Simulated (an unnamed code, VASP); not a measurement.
# One calculation of Zr, two programs

File INCAR:

```
SYSTEM = Zr
ALGO     = Normal         ! electronic algorithm
EDIFF    = 1E-8           ! SCF threshold, eV
ENCUT    = 520            ! plane-wave cutoff, eV
GGA      = PE             ! functional
ISIF     = 2              ! what is computed and relaxed
ISMEAR   = -1             ! smearing method
LASPH    = .True.         ! aspherical terms in the spheres
LCHARG   = .False.        ! write CHGCAR
LEFG     = .True.       
LREAL    = .False.        ! projectors in reciprocal space
LWAVE    = .False.        ! write WAVECAR
NBANDS   = 19             ! bands
NELM     = 80             ! most SCF steps
PREC     = Accurate       ! precision mode
SIGMA    = 0.03           ! smearing width, eV
```

The input KPOINTS:

```
k-points
0
Gamma
  13 13 7
  0 0 0
```

POSCAR

```
Zr
1.0
    3.3289581692      0.0000000000      0.0000000000
   -1.6644790845      2.8829623426      0.0000000000
    0.0000000000      0.0000000000      5.1470000000
Zr
2
Direct
    0.3333333333      0.6666666667      0.2500000000
    0.6666666667      0.3333333333      0.7500000000
```

Input for the unnamed code:

```yaml
crystal:
  lattice:
    - [3.3289581692, 0.0, 0.0]
    - [-1.6644790845, 2.8829623426, 0.0]
    - [0.0, 0.0, 5.147]
  atoms:
    - { symbol: Zr, position: [0.3333333333, 0.6666666667, 0.25] }
    - { symbol: Zr, position: [0.6666666667, 0.3333333333, 0.75] }
kpoints:
  mp_grid: { grid: [13, 13, 7] }
scf:
  occupations: { method: fermi_dirac, width: 0.03 }
hamiltonian:
  xc: pbe
  pseudopotentials: { kind: all_electron, datasets: crystal }
output:
  forces: true
  stress: true
  eigenvalues: true
  efg: { contact_densities: true }
```

Change from the starting cell: x and y stretched by +3 %, z held, crystal datasets.

Alike in both runs: task electric field gradients; functional PBE; k mesh 13 × 13 × 7; occupations fermi-dirac, width 0.03 eV; no spin polarisation.

|  | VASP | unnamed code |
| --- | --- | --- |
| version | VASP 6.6.1 | unnamed code |
| potentials or method | VASP PAW PBE potentials, release 64 (Zr_sv), cutoff 520 eV | all-electron PAW with datasets made for the crystal, scalar-relativistic |

The unnamed code gave:

* pressure (GPa): -4.5
* traceless stress, the component that is largest in VASP (GPa): 1.84
* size of Vzz on the site where it differs most (V/Å²): 48.0

Question: Estimate VASP's values.

Answer: Pressure (GPa): -4.5; traceless stress, the component that is largest in VASP (GPa): 1.84; size of Vzz on the site where it differs most (V/Å²): 47.5.

The unnamed code ran all-electron here, and VASP with PAW potentials.
